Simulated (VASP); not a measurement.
# Se (P3_221) in VASP: notebook, part 2 of 4

VASP 6.6.1.

### 3 Electric field gradients, LDA (26.02 Å³/atom)

This run uses another cell than the first one, of 26.02 Å³/atom.

INCAR

```
SYSTEM = Se
PREC = Accurate ; ENCUT = 520
EDIFF = 1E-8 ; ISMEAR = -1
SIGMA = 0.03 ; LREAL = .False.
LASPH = .True. ; NELM = 80
ALGO = Normal ; ISIF = 2
LWAVE = .False. ; LCHARG = .False.
GGA = CA ; LEFG = .True.
NBANDS = 16
```

KPOINTS

```
regular mesh
0
Gamma
  8 8 6
  0 0 0
```

POSCAR

```
Se
1.0
    4.2963088179      0.0000000000      0.0000000000
   -2.1481544089      3.7207125788      0.0000000000
    0.0000000000      0.0000000000      4.8825573405
Se
3
Direct
    0.2170000000      0.0000000000      0.1666666667
    0.0000000000      0.2170000000      0.8333333333
    0.7830000000      0.7830000000      0.5000000000
```

Potentials or basis: VASP PAW LDA potentials, release 64 (Se).

Started as:

```bash
> cat potpaw_LDA.64/Se/POTCAR > POTCAR
> mpirun -np 1 vasp_std > vasp.out
```

OUTCAR:

```text
SYSTEM = Se
   PREC = Accurate
   ENCUT = 520
   EDIFF = 1E-8
   ISMEAR = -1
   LREAL = .False.
   LASPH = .True.
   NELM = 80
   ISIF = 2
   GGA = CA

 ion  position               nearest neighbor table
   1  0.217  0.000  0.167-   3 2.29   2 2.29
   2  0.000  0.217  0.833-   3 2.29   1 2.29
   3  0.783  0.783  0.500-   2 2.29   1 2.29

  LATTYP: Found a hexagonal cell.
 ALAT       =     4.2963088179
 C/A-ratio  =     1.1364539998

  Lattice vectors:

 A1 = (   4.2963088179,   0.0000000000,   0.0000000000)
 A2 = (  -2.1481544089,   3.7207125788,   0.0000000000)
 A3 = (   0.0000000000,   0.0000000000,   4.8825573405)

Analysis of symmetry for initial positions (statically):
=====================================================================
 Subroutine PRICEL returns:
 Original cell was already a primitive cell.

 Routine SETGRP: Setting up the symmetry group for a
 hexagonal supercell.

 Subroutine GETGRP returns: Found  6 space group operations
 (whereof  2 operations were pure point group operations)
 out of a pool of 24 trial point group operations.

The static configuration has the point symmetry C_2 .
 The point group associated with its full space group is D_3 .

Analysis of symmetry for dynamics (positions and initial velocities):
=====================================================================
 Subroutine PRICEL returns:
 Original cell was already a primitive cell.

 Routine SETGRP: Setting up the symmetry group for a
 hexagonal supercell.

 Subroutine GETGRP returns: Found  6 space group operations
 (whereof  2 operations were pure point group operations)
 out of a pool of 24 trial point group operations.

The dynamic configuration has the point symmetry C_2 .
 The point group associated with its full space group is D_3 .

 Subroutine INISYM returns: Found  6 space group operations
 (whereof  2 operations are pure point group operations),
 and found     1 'primitive' translations

----------------------------------------------------------------------------------------

                                     Primitive cell

  volume of cell :      78.0493

  direct lattice vectors                    reciprocal lattice vectors
     4.296308818  0.000000000  0.000000000     0.232757942  0.134382861  0.000000000
    -2.148154409  3.720712579  0.000000000     0.000000000  0.268765721  0.000000000
     0.000000000  0.000000000  4.882557341     0.000000000  0.000000000  0.204810703

  length of vectors
     4.296308818  4.296308818  4.882557341     0.268765721  0.268765721  0.204810703

  position of ions in fractional coordinates (direct lattice)
     0.217000000  0.000000000  0.166666667
     0.000000000  0.217000000  0.833333333
     0.783000000  0.783000000  0.500000000

  ion indices of the primitive-cell ions
   primitive index   ion index
                 1           1
                 2           2
                 3           3

[... 79 lines left out ...]
   POTIM  = 0.5000    time-step for ionic-motion
   TEBEG  =    0.0;   TEEND  =   0.0 temperature during run
   PSTRESS=    0.0 pullay stress
   NELECT =      18.0000    total number of electrons
   NUPDOWN=      -1.0000    fix difference up-down
   EMIN   =  10.00;   EMAX   =-10.00  energy-range for DOS
   EFERMI =   0.00;   METHOD = LEGACY
   ISMEAR =    -1;   SIGMA  =   0.03  broadening in eV -4-tet -1-fermi 0-gaus
   EFERMI_NEDOS =   21; number of points for ismear=-14 and -15
   IALGO  =     38    algorithm
   IMIX   =      4    mixing-type and parameters
     AMIX     =   0.40;   BMIX     =  1.00
     AMIX_MAG =   1.60;   BMIX_MAG =  1.00
  volume/ion in A,a.u.               =      26.02       175.57
  Fermi-wavevector in a.u.,A,eV,Ry     =   1.003944  1.897178 13.713351  1.007903
  Thomas-Fermi vector in A             =   2.136528
   LORBIT       =      0    0 simple, 1 ext, 2 COOP (PROOUT), +10 PAW based schemes
   GGA     = CA    functional components
   LHFCALC =     F    Hartree Fock is set to
   AEXX    =    0.0000 exact exchange contribution
   IVDW    =     0    specifies the selected vdW correction
   LEPSILON=     F    determine dielectric tensor
   LRPA    =     F    only Hartree local field effects (RPA)
 non-spin polarized calculation
  energy-cutoff  :      520.00
  volume of cell :       78.05
 maximum number of plane-waves:      2116
   NGX = 15   NGY = 15   NGZ = 19

 number of electron      18.0000000 magnetization

 Free energy of the ion-electron system (eV)
  ---------------------------------------------------
  ext. energy  EPLUGINS =         0.00000000
  ---------------------------------------------------
  free energy    TOTEN  =       -12.19648282 eV

  energy without entropy =      -12.19648281  energy(sigma->0) =      -12.19648281

 E-fermi :   3.7180     XC(G=0):  -9.3480

 val. band max:        3.1965627042   @ k =   0.5000   0.0000   0.5000
 cond. band min:       4.2512528074   @ k =   0.3750   0.2500   0.5000
 fundamental gap:      1.0546901032
 Fermi energy:         3.7179794812

 k-point     1 :       0.0000    0.0000    0.0000
  band No.  band energies     occupation
      1     -13.3516      2.00000
      2      -8.8106      2.00000
      3      -8.8106      2.00000
      4      -0.9396      2.00000
      5      -0.9396      2.00000
      6      -0.8457      2.00000
[... 433 lines left out ...]
      3      -8.1388      2.00000
      4      -2.5177      2.00000
      5      -2.1909      2.00000
      6      -0.4029      2.00000
[... 8 lines left out ...]
     15      11.7485      0.00000
     16      12.6953      0.00000

 [... further k-points ...]

------------------------ aborting loop because EDIFF is reached ----------------------------------------

  FORCE on cell =-STRESS in cart. coord.  units (eV):
  Direction    XX          YY          ZZ          XY          YZ          ZX
  --------------------------------------------------------------------------------------
  -------------------------------------------------------------------------------------
  Total        1.5029217      1.5029217      3.5474810      0.0000000     -0.0000000     -0.0000000
  in kB       30.8516205     30.8516205     72.8218483      0.0000000     -0.0000000     -0.0000000
  external PRESSURE =      44.8416964 kB  Pullay stress =       0.0000000 kB

 VOLUME and BASIS-vectors are now :
 -----------------------------------------------------------------------------
  energy-cutoff  :      520.00
  volume of cell :       78.05
      direct lattice vectors                 reciprocal lattice vectors
     4.296308818  0.000000000  0.000000000     0.232757942  0.134382861  0.000000000
    -2.148154409  3.720712579  0.000000000     0.000000000  0.268765721  0.000000000
     0.000000000  0.000000000  4.882557341     0.000000000  0.000000000  0.204810703

 POSITION                                       TOTAL-FORCE (eV/Angst)
 -----------------------------------------------------------------------------------
      0.93230      0.00000      0.81376         1.503743     -0.000000     -0.000000
     -0.46615      0.80739      4.06880        -0.751872      1.302280      0.000000
      1.68200      2.91332      2.44128        -0.751872     -1.302280      0.000000
 -----------------------------------------------------------------------------------
    total drift:                                0.000000      0.000000     -0.000000

  FREE ENERGIE OF THE ION-ELECTRON SYSTEM (eV)
  ---------------------------------------------------
  free  energy   TOTEN  =       -12.1964828153 eV

  energy  without entropy=      -12.1964828146  energy(sigma->0) =      -12.19648281

 Electric field gradients (V/A^2)
---------------------------------------------------------------------
 ion       V_xx      V_yy      V_zz      V_xy      V_xz      V_yz
---------------------------------------------------------------------
   1     141.265  -331.684   190.419    -0.000     0.000  -307.023
   2    -213.446    23.028   190.419  -204.793   265.889   153.511
   3    -213.446    23.028   190.419   204.793  -265.889   153.511
---------------------------------------------------------------------

 Electric field gradients after diagonalization (V/A^2)
 (convention: |V_zz| > |V_xx| > |V_yy|)
----------------------------------------------------------------------
 ion       V_xx      V_yy      V_zz     asymmetry (V_yy - V_xx)/ V_zz
----------------------------------------------------------------------
   1     332.369   141.265  -473.634       0.403
   2     332.369   141.265  -473.634       0.403
   3     332.369   141.265  -473.634       0.403
----------------------------------------------------------------------

           NMR quadrupolar parameters

 Cq : quadrupolar parameter    Cq=e*Q*V_zz/h
 eta: asymmetry parameters     (V_yy - V_xx)/ V_zz
 Q  : nuclear electric quadrupole moment in mb (millibarn)
----------------------------------------------------------------------
 ion       Cq(MHz)       eta       Q (mb)
----------------------------------------------------------------------
   1      -1.145       0.403       1.000
   2      -1.145       0.403       1.000
   3      -1.145       0.403       1.000
----------------------------------------------------------------------
```

OSZICAR:

```text
N       E                     dE             d eps       ncg     rms          rms(c)
DAV:   1     0.792817659124E+02    0.79282E+02   -0.71833E+03  1600   0.935E+02
DAV:   2    -0.718705743685E+01   -0.86469E+02   -0.82122E+02  2144   0.156E+02
DAV:   3    -0.122938804947E+02   -0.51068E+01   -0.50914E+01  1968   0.428E+01
DAV:   4    -0.123299575158E+02   -0.36077E-01   -0.36071E-01  2136   0.424E+00
DAV:   5    -0.123302188679E+02   -0.26135E-03   -0.26135E-03  1976   0.349E-01    0.847E+00
DAV:   6    -0.122343915308E+02    0.95827E-01   -0.43884E-02  1912   0.120E+00    0.520E+00
DAV:   7    -0.121976124257E+02    0.36779E-01   -0.82953E-02  1840   0.161E+00    0.217E-01
DAV:   8    -0.121964570846E+02    0.11553E-02   -0.87891E-03  1848   0.575E-01    0.110E-01
DAV:   9    -0.121964806106E+02   -0.23526E-04   -0.33024E-04  2208   0.107E-01    0.339E-02
DAV:  10    -0.121964824617E+02   -0.18512E-05   -0.13987E-05  1960   0.236E-02    0.643E-03
DAV:  11    -0.121964829791E+02   -0.51732E-06   -0.25392E-06  2104   0.913E-03    0.276E-03
DAV:  12    -0.121964828152E+02    0.16389E-06   -0.50624E-07  1952   0.441E-03    0.848E-04
DAV:  13    -0.121964828153E+02   -0.90267E-10   -0.98399E-08  2160   0.170E-03
   1 F= -.12196483E+02 E0= -.12196483E+02  d E =-.668370E-09
```

Wall time 26 s (1 thread of Intel Xeon 8481C, shared host); peak memory 0.18 GiB.

What came out:

| Quantity | Value |
| --- | --- |
| Free energy | -12.1965 eV |
| Pressure | 4.5 GPa |
| Largest force | 1.504 eV/Å |
| Band gap on the k mesh | 1.05 eV (least direct gap 1.12 eV) |
| Largest electric field gradient by atom | Se -473.6 V/Å² |

Forces on the atoms (eV/Å):
```
Se   1.504  0.000  0.000
Se  -0.752  1.302  0.000
Se  -0.752 -1.302  0.000
```

Electric field gradients, principal values (V/Å²):
```
atom    least   middle  greatest (by size)
1 Se  141.265  332.369            -473.634
2 Se  141.265  332.369            -473.634
3 Se  141.265  332.369            -473.634
```

Caveat: the cell stands under pressure; without QUAD_EFG the Cq values of the log hold for a quadrupole moment of 1 mb, not for the nuclei; forces of over 1 eV/Å act on the atoms, so gaps and moduli don't describe the material at rest. A k mesh can miss the band edges.

(Continued in part 3 of 4.)
